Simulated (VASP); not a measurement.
# GaAs2 (I4_122) in VASP: notebook

The runs below take GaAs2 through single point, relaxation of cell and atoms, with PBE.

All numbers are computed with VASP 6.6.1; they aren't measurements. Logs are shortened: lines on timing, memory, paths and dates and some standing lists are left out, and cuts for length are marked.

## Step 1: The cell of the first run

It takes space group I4_122 (No. 98, tetragonal). Conventional cell: a = 7.859 Å, b = 7.859 Å, c = 4.821 Å, α = 90.00°, β = 90.00°, γ = 90.00°. Ga (site symmetry 222) has 8 As at 2.70 to 3.62 Å within 3.7 Å. Within 3.3 Å of As (site symmetry 2) lie 2 As at 2.49 Å and 2 Ga at 2.70 Å.

## Step 2: Single point, PBE

The input, INCAR:

```
PREC = Accurate
ENCUT = 520
EDIFF = 1E-7
ISMEAR = 0
SIGMA = 0.2
LREAL = F
LASPH = T
NELM = 100
ALGO = Normal
ISIF = 2
LWAVE = F
LCHARG = F
GGA = PE
NBANDS = 32
```

The input, KPOINTS:

```
Automatic mesh
0
Gamma
  4 4 4
```

The input, POSCAR:

```
GaAs2
1.0
   -3.9294091924      3.9294091924      2.4104101495
    3.9294091924     -3.9294091924      2.4104101495
    3.9294091924      3.9294091924     -2.4104101495
Ga As
2 4
Direct
    0.0000000000      0.0000000000      0.0000000000
    0.7500000000      0.2500000000      0.5000000000
    0.3750000000      0.5713782768      0.6963782768
    0.3213782768      0.1250000000      0.6963782768
    0.8750000000      0.6786217232      0.3036217232
    0.4286217232      0.6250000000      0.3036217232
```

Potentials or basis: VASP PAW PBE potentials, release 64 (Ga_d, As).

Command:

```console
> cat potpaw_PBE.64/Ga_d/POTCAR potpaw_PBE.64/As/POTCAR > POTCAR
> mpirun -np 1 vasp_std > vasp.out
```

OUTCAR:

```text
PREC = Accurate
   ENCUT = 520
   EDIFF = 1E-7
   ISMEAR = 0
   LREAL = F
   LASPH = T
   NELM = 100
   ISIF = 2
   GGA = PE

 ion  position               nearest neighbor table
   1  0.000  0.000  0.000-   6 2.70   4 2.70   5 2.70   3 2.70
   2  0.750  0.250  0.500-   3 2.70   6 2.70   5 2.70   4 2.70
   3  0.375  0.571  0.696-   4 2.49   6 2.49   2 2.70   1 2.70
   4  0.321  0.125  0.696-   3 2.49   5 2.49   1 2.70   2 2.70
   5  0.875  0.679  0.304-   4 2.49   6 2.49   1 2.70   2 2.70
   6  0.429  0.625  0.304-   3 2.49   5 2.49   2 2.70   1 2.70

  LATTYP: Found a body centered tetragonal cell.
 ALAT       =     7.8588183848
 C/A-ratio  =     0.6134281342

  Lattice vectors:

 A1 = (  -3.9294091924,   3.9294091924,   2.4104101495)
 A2 = (   3.9294091924,  -3.9294091924,   2.4104101495)
 A3 = (   3.9294091924,   3.9294091924,  -2.4104101495)

Analysis of symmetry for initial positions (statically):
=====================================================================
 Subroutine PRICEL returns:
 Original cell was already a primitive cell.

 Routine SETGRP: Setting up the symmetry group for a
 body centered tetragonal supercell.

 Subroutine GETGRP returns: Found  8 space group operations
 (whereof  4 operations were pure point group operations)
 out of a pool of 16 trial point group operations.

The static configuration has the point symmetry D_2 .
 The point group associated with its full space group is D_4 .

Analysis of symmetry for dynamics (positions and initial velocities):
=====================================================================
 Subroutine PRICEL returns:
 Original cell was already a primitive cell.

 Routine SETGRP: Setting up the symmetry group for a
 body centered tetragonal supercell.

 Subroutine GETGRP returns: Found  8 space group operations
 (whereof  4 operations were pure point group operations)
 out of a pool of 16 trial point group operations.

The dynamic configuration has the point symmetry D_2 .
 The point group associated with its full space group is D_4 .

 Subroutine INISYM returns: Found  8 space group operations
 (whereof  4 operations are pure point group operations),
 and found     1 'primitive' translations

----------------------------------------------------------------------------------------

                                     Primitive cell

  volume of cell :     148.8694

  direct lattice vectors                    reciprocal lattice vectors
    -3.929409192  3.929409192  2.410410150     0.000000000  0.127245592  0.207433577
     3.929409192 -3.929409192  2.410410150     0.127245592  0.000000000  0.207433577
     3.929409192  3.929409192 -2.410410150     0.127245592  0.127245592  0.000000000

  length of vectors
     6.057275814  6.057275814  6.057275814     0.243351864  0.243351864  0.179952442

  position of ions in fractional coordinates (direct lattice)
     0.000000000  0.000000000  0.000000000
     0.750000000  0.250000000  0.500000000
     0.375000000  0.571378277  0.696378277
     0.321378277  0.125000000  0.696378277
     0.875000000  0.678621723  0.303621723
     0.428621723  0.625000000  0.303621723

  ion indices of the primitive-cell ions
   primitive index   ion index
                 1           1
                 2           2
                 3           3
                 4           4
                 5           5
                 6           6

----------------------------------------------------------------------------------------

 KPOINTS: Automatic mesh

Automatic generation of k-mesh.
 Grid dimensions read from file:
 generate k-points for:    4    4    4

 Generating k-lattice:

  Cartesian coordinates                     Fractional coordinates (reciprocal lattice)
     0.000000000  0.031811398  0.051858394     0.250000000 -0.000000000  0.000000000
     0.031811398  0.000000000  0.051858394    -0.000000000  0.250000000  0.000000000
     0.031811398  0.031811398  0.000000000     0.000000000  0.000000000  0.250000000

  Length of vectors
     0.060837966  0.060837966  0.044988111

  Shift w.r.t. Gamma in fractional coordinates (k-lattice)
     0.000000000  0.000000000  0.000000000

 Subroutine IBZKPT returns following result:
 ===========================================

 Found     13 irreducible k-points:

 Following reciprocal coordinates:
            Coordinates               Weight
  0.000000  0.000000  0.000000      1.000000
  0.250000  0.000000 -0.000000      8.000000
  0.500000  0.000000 -0.000000      4.000000
  0.250000  0.250000 -0.000000      8.000000
  0.500000  0.250000 -0.000000     16.000000
 -0.250000  0.250000  0.000000      4.000000
  0.500000  0.500000 -0.000000      2.000000
  0.250000  0.250000  0.250000      2.000000
 -0.250000  0.250000  0.250000      4.000000
  0.500000  0.500000  0.250000      4.000000
 -0.250000  0.500000  0.250000      8.000000
 -0.250000 -0.250000  0.250000      2.000000
  0.500000  0.500000  0.500000      1.000000
   k-points           NKPTS =     13   k-points in BZ     NKDIM =     13   number of bands    NBANDS=     32
   number of dos      NEDOS =    301   number of ions     NIONS =      6
   total plane-waves  NPLWV = 110592
   dimension x,y,z NGX =    48 NGY =   48 NGZ =   48
   dimension x,y,z NGXF=    96 NGYF=   96 NGZF=   96
   ions per type =               2   4
   NGX,Y,Z   is equivalent  to a cutoff of  13.17, 13.17, 13.17 a.u.
   NGXF,Y,Z  is equivalent  to a cutoff of  26.35, 26.35, 26.35 a.u.
 SYSTEM =  unknown system
   PREC   = accura    normal or accurate (medium, high low for compatibility)
   ISTART =      0    job   : 0-new  1-cont  2-samecut
   ICHARG =      2    charge: 1-file 2-atom 10-const
   ISPIN  =      1    spin polarized calculation?
   LNONCOLLINEAR =      F non collinear calculations
   LSORBIT =      F    spin-orbit coupling
   LASPH  =      T    aspherical Exc in radial PAW
   ENCUT  =  520.0 eV  38.22 Ry    6.18 a.u.  11.26 11.26 11.26*2*pi/ulx,y,z
   NELM   =    100;   NELMIN=  2; NELMDL= -5     # of ELM steps
   EDIFF  = 0.1E-06   stopping-criterion for ELM
   LREAL  =      F    real-space projection
   EDIFFG = 0.1E-05   stopping-criterion for IOM
   NSW    =      0    number of steps for IOM
   IBRION =     -1    ionic relax: 0-MD 1-quasi-New 2-CG
   NFREE  =      0    steps in history (QN), initial steepest desc. (CG)
   ISIF   =      2    stress and relaxation
   ISYM   =      2    0-nonsym 1-usesym 2-fastsym
   POTIM  = 0.5000    time-step for ionic-motion
   TEBEG  =    0.0;   TEEND  =   0.0 temperature during run
   PSTRESS=    0.0 pullay stress
   NELECT =      46.0000    total number of electrons
   NUPDOWN=      -1.0000    fix difference up-down
   EMIN   =  10.00;   EMAX   =-10.00  energy-range for DOS
   EFERMI =   0.00;   METHOD = LEGACY
   ISMEAR =     0;   SIGMA  =   0.20  broadening in eV -4-tet -1-fermi 0-gaus
   EFERMI_NEDOS =   21; number of points for ismear=-14 and -15
   IALGO  =     38    algorithm
   IMIX   =      4    mixing-type and parameters
     AMIX     =   0.40;   BMIX     =  1.00
     AMIX_MAG =   1.60;   BMIX_MAG =  1.00
  volume/ion in A,a.u.               =      24.81       167.44
  Fermi-wavevector in a.u.,A,eV,Ry     =   1.106774  2.091500 16.666439  1.224949
  Thomas-Fermi vector in A             =   2.243279
   LORBIT       =      0    0 simple, 1 ext, 2 COOP (PROOUT), +10 PAW based schemes
   GGA     = PE    functional components
   LHFCALC =     F    Hartree Fock is set to
   AEXX    =    0.0000 exact exchange contribution
   IVDW    =     0    specifies the selected vdW correction
   LEPSILON=     F    determine dielectric tensor
   LRPA    =     F    only Hartree local field effects (RPA)
 non-spin polarized calculation
 Gauss-broadening in eV      SIGMA  =   0.20
  energy-cutoff  :      520.00
  volume of cell :      148.87
 maximum number of plane-waves:      4029
 NGX is ok and might be reduce to    48

 number of electron      45.9999991 magnetization

 Free energy of the ion-electron system (eV)
  ---------------------------------------------------
  ext. energy  EPLUGINS =         0.00000000
  ---------------------------------------------------
  free energy    TOTEN  =       -24.56415147 eV

  energy without entropy =      -24.53660920  energy(sigma->0) =      -24.55038033

 E-fermi :   3.9304     XC(G=0):  -9.2530

 val. band max:        3.9264603232   @ k =   0.5000   0.5000  -0.0000
 cond. band min:       4.1757780906   @ k =   0.2500   0.2500   0.2500
 fundamental gap:      0.2493177674
 Fermi energy:         3.9303897180

 k-point     1 :       0.0000    0.0000    0.0000
  band No.  band energies     occupation
      1     -11.0987      2.00000
      2     -11.0755      2.00000
      3     -11.0755      2.00000
      4     -11.0719      2.00000
      5     -11.0660      2.00000
      6     -11.0654      2.00000
[... 24 lines left out ...]
     31       8.3194      0.00000
     32       8.3857      0.00000

 k-point     2 :       0.2500    0.0000   -0.0000
  band No.  band energies     occupation
      1     -11.0992      2.00000
      2     -11.0880      2.00000
      3     -11.0778      2.00000
      4     -11.0677      2.00000
      5     -11.0669      2.00000
      6     -11.0629      2.00000
[... 24 lines left out ...]
     31       8.1177      0.00000
     32       8.5155      0.00000
[... 348 lines left out ...]
     31       8.5137      0.00000
     32       8.6764      0.00000

 k-point    13 :       0.5000    0.5000    0.5000
  band No.  band energies     occupation
      1     -11.0826      2.00000
      2     -11.0762      2.00000
      3     -11.0762      2.00000
      4     -11.0683      2.00000
      5     -11.0668      2.00000
      6     -11.0617      2.00000
[... 24 lines left out ...]
     31       8.7228      0.00000
     32       8.7228      0.00000

------------------------ aborting loop because EDIFF is reached ----------------------------------------

  FORCE on cell =-STRESS in cart. coord.  units (eV):
  Direction    XX          YY          ZZ          XY          YZ          ZX
  --------------------------------------------------------------------------------------
  -------------------------------------------------------------------------------------
  Total        0.1275439      0.1275439      0.1941207     -0.0000000      0.0000000      0.0000000
  in kB        1.3726661      1.3726661      2.0891851     -0.0000000      0.0000000      0.0000000
  external PRESSURE =       1.6115058 kB  Pullay stress =       0.0000000 kB

 VOLUME and BASIS-vectors are now :
 -----------------------------------------------------------------------------
  energy-cutoff  :      520.00
  volume of cell :      148.87
      direct lattice vectors                 reciprocal lattice vectors
    -3.929409192  3.929409192  2.410410150     0.000000000  0.127245592  0.207433577
     3.929409192 -3.929409192  2.410410150     0.127245592  0.000000000  0.207433577
     3.929409192  3.929409192 -2.410410150     0.127245592  0.127245592  0.000000000

 POSITION                                       TOTAL-FORCE (eV/Angst)
 -----------------------------------------------------------------------------------
      0.00000      0.00000      0.00000         0.000000      0.000000      0.000000
     -0.00000      3.92941      1.20521         0.000000      0.000000     -0.000000
      3.50801      1.96470      0.60260         0.049425      0.000000      0.000000
      1.96470      3.50801     -0.60260         0.000000      0.049425      0.000000
      0.42140      1.96470      3.01301        -0.049425      0.000000      0.000000
      1.96470      0.42140      1.80781         0.000000     -0.049425      0.000000
 -----------------------------------------------------------------------------------
    total drift:                                0.000001     -0.000001      0.000000

  FREE ENERGIE OF THE ION-ELECTRON SYSTEM (eV)
  ---------------------------------------------------
  free  energy   TOTEN  =       -24.5641514710 eV

  energy  without entropy=      -24.5366091974  energy(sigma->0) =      -24.55038033
```

Wall time 97 s (1 thread of Intel Xeon Platinum 8375C at 2.90GHz (Ice Lake), shared host); peak memory 0.33 GiB.

Results:

```
Free energy            : -24.5642 eV
Pressure               : 0.2 GPa
Largest force          : 0.049 eV/Å
Band gap on the k mesh : zero (bands 23 and 24 overlap by 0.55 eV)
```

Forces on the atoms (eV/Å):
```
Ga   0.000  0.000  0.000
Ga   0.000  0.000  0.000
As   0.049  0.000  0.000
As   0.000  0.049  0.000
As  -0.049  0.000  0.000
As   0.000 -0.049  0.000
```

Caveat: the k points lie up to 0.38 Å⁻¹ apart, too coarse for converged energies and pressures of a metal; semilocal functionals underestimate gaps, and a narrow one can read as zero.

(Part 1 of 2 ends here.)

The gap in the log of VASP goes by the Fermi energy; the results here count the filled bands.